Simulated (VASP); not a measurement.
Input of a VASP 6.6.1 run:

File INCAR:

```
  PREC = Accurate
  ENCUT = 400
  EDIFF = 1E-6
  ISMEAR = 1
  SIGMA = 0.1
  LREAL = False
  LASPH = True
  NELM = 120
  ALGO = Normal
  ISIF = 2
  LWAVE = False
  LCHARG = False
  LDIPOL = True
  IDIPOL = 3
  DIPOL = 0.5 0.5 0.332
  GGA = PE
  NBANDS = 36
  GGA_COMPAT = False
  NELMDL = -8
```

The input KPOINTS:

```
regular mesh
0
Gamma
  14 14 1
```

The input POSCAR:

```
W
1.0
    2.7570602480      0.0000000004      0.0000000000
   -0.9190201160      2.5993813182      0.0000000000
    0.0000000000      0.0000000000     28.1066584659
W
4
Direct
    0.0000000000      0.0000000000      0.2134725481
    0.4999638947      0.5000361053      0.2905770182
   -0.0004073531      0.0004073531      0.3709800763
    0.5000063837      0.4999936163      0.4510793674
```

Potentials or basis: VASP PAW PBE potentials, release 64 (W_sv).

Run with:

```console
$ cat potpaw_PBE.64/W_sv/POTCAR > POTCAR
$ mpirun -np 1 vasp_std > vasp.out
```

Task: Estimate the band gap on the k mesh.

Result: Zero (bands 28 and 29 overlap by 1.91 eV).

Task: Predict the largest force.

Result: 0.628 eV/Å.

Forces on the atoms (eV/Å):
```
W    0.000  0.000 -0.072
W   -0.005  0.003  0.085
W    0.009 -0.006  0.615
W   -0.004  0.003 -0.628
```

Caveat: spin-orbit coupling is left out, which moves the levels of the heavy elements.

Cost: the PBE single point behind this (4 atoms in its input) took 7.2 min of wall time on one MPI rank of Intel Xeon (Emerald Rapids). The host was shared with other jobs, which can slow a run.
